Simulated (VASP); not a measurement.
A run of VASP 6.6.1 is set up as follows.

The input INCAR:

```
SYSTEM = SbC2
PREC = Accurate
ENCUT = 520
EDIFF = 1E-6
ISMEAR = 0
SIGMA = 0.1
LREAL = .FALSE.
LASPH = .TRUE.
NELM = 60
ALGO = Normal
ISIF = 2
LWAVE = .FALSE.
LCHARG = .FALSE.
GGA = PE
NBANDS = 22
```

The input KPOINTS:

```
regular mesh
0
G
  6 6 2
  0 0 0
```

Contents of POSCAR:

```
SbC2
1.0
    3.4493420558     -0.0000000031      0.0000000000
   -1.7246710253      2.9872178482      0.0000000000
    0.0000000000      0.0000000000      7.9149320449
Sb C
2 4
Direct
    0.0000000000      0.0000000000      0.5000000000
    0.0000000000      0.0000000000      0.0000000000
    0.6666666667      0.3333333333      0.3353530478
    0.3333333333      0.6666666667      0.6646469522
    0.3333333333      0.6666666667      0.8353530478
    0.6666666667      0.3333333333      0.1646469522
```

Potentials or basis: VASP PAW PBE potentials, release 64 (Sb, C).

Command:

```bash
$ cat potpaw_PBE.64/Sb/POTCAR potpaw_PBE.64/C/POTCAR > POTCAR
$ mpirun -np 1 vasp_std > vasp.out
```

What does it give for the pressure?

0.0 GPa.

Estimate the largest force.

0.079 eV/Å.

Predict the band gap on the k mesh.

zero (bands 13 and 14 overlap by 2.46 eV).

Stress tensor (GPa, compression positive):
```
-0.17  0.00  0.00
 0.00 -0.17  0.00
 0.00  0.00  0.48
```

Caveat: the k points lie up to 0.40 Å⁻¹ apart, too coarse for converged energies and pressures of a metal; spin-orbit coupling is left out, which moves the levels of the heavy elements.

Timing: the PBE single point behind this (6 atoms in its input) took 12 s of wall time on one MPI rank of Intel Xeon 6975P-C (Granite Rapids). The host was shared, so the time is rough.
